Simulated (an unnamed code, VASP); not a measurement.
## MgO in VASP and in the unnamed code

```
Mg O
1.0
     0.00000    2.12450    2.12450
     2.12450    0.00000    2.12450
     2.12450    2.12450    0.00000
Mg O
1 1
Direct
  0.00000 0.00000 0.00000
  0.50000 0.50000 0.50000
```

Alike in both runs: task relaxation of cell and atoms; functional LDA; k mesh 8 × 8 × 8; occupations gaussian, width 0.1 eV; no spin polarisation.

```csv
,VASP,unnamed code
version,VASP 6.6.1,unnamed code
potentials or method,"VASP PAW LDA potentials, release 64 (Mg, O), cutoff 600 eV","scalar-relativistic, plane waves, PAW"
valence electrons in the cell,8,16
```

```tsv
	VASP	unnamed code	unnamed code less VASP
gap on the k mesh at the Fermi level, each at its own relaxed structure (eV)	5.16	5.01	-0.147
relaxed volume (Å³/atom)	8.89	9.02	+0.131
relaxed cell length with the largest relative difference (Å)	2.930	2.944	+0.0143
```

LDA's correlation is that of Perdew and Zunger in VASP and of Perdew and Wang (1992) in the unnamed code. VASP's potentials hold 8 valence electrons a cell and the unnamed code's 16, so a difference there can come from the potentials and not from the codes.

Cost of the runs:

- unnamed code: 1.9 s of wall time on 2 threads of an Intel Xeon 6975P-C (Granite Rapids), started by `dft run input.yaml --threads 2 --pin off --max-ram 6144MiB --backend cpu --events-out ev --progress --plain --runs-dir out`.

Each run was timed once on a shared host, so it is rough. The unnamed code's time covers its whole relaxation, of 5 steps. The unnamed code was a development build. These times show the scale of the cost.
